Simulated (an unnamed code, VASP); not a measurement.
# NiO: VASP beside the unnamed code

```xyz
2
Lattice="0.0000 2.0950 2.1579 2.0950 0.0000 2.1579 2.0950 2.0950 0.0000" Properties=species:S:1:pos:R:3 pbc="T T T"
Ni    0.0000    0.0000    0.0000
O     2.0950    2.0950    2.1579
```

Change from the starting cell: z stretched by +3 %, ions relaxed.

Alike in both runs: task relaxation of the atoms; functional PBE; k mesh 19 × 19 × 19; occupations fermi-dirac, width 0.05 eV; collinear spin.

```csv
,VASP,unnamed code
version,VASP 6.6.1,unnamed code
potentials or method,"VASP PAW PBE potentials, release 64 (Ni, O)","plane-wave PAW, scalar-relativistic"
plane-wave cutoff (eV),520,420
valence electrons in the cell,16,24
```

```tsv
	VASP	unnamed code	unnamed code less VASP
net moment per atom (μB)	0.89	0.91	+0.016
size of the moment on the site where the two differ most (μB)	0.27	0.29	+0.021
```

Site moments also hang on the region over which each program counts them. VASP's potentials hold 16 valence electrons a cell and the unnamed code's 24, so a difference there can come from the potentials and not from the codes. The unnamed code's warnings: stress scf threshold loose.

Noted on VASP's run: the relaxation stopped at its first step, so nothing moved.

Run times:

|  | VASP | unnamed code |
| --- | --- | --- |
| wall time | not given | 48 s |
| run on | 4 cores (one MPI rank each) | 1 thread |
| processor | Intel Xeon 6975P-C (Granite Rapids) | Intel Xeon Platinum 8259CL (Skylake/Cascade Lake) |
| launch command | `mpirun -np 4 vasp_std > vasp.out` | `dft run input.yaml --threads 1 --pin off --max-ram 3072MiB --backend cpu --events-out ev --progress --plain --runs-dir out` |

Each time is that of a single run on a shared host, so it is rough. The unnamed code's time covers its whole relaxation. The unnamed code was a development build.
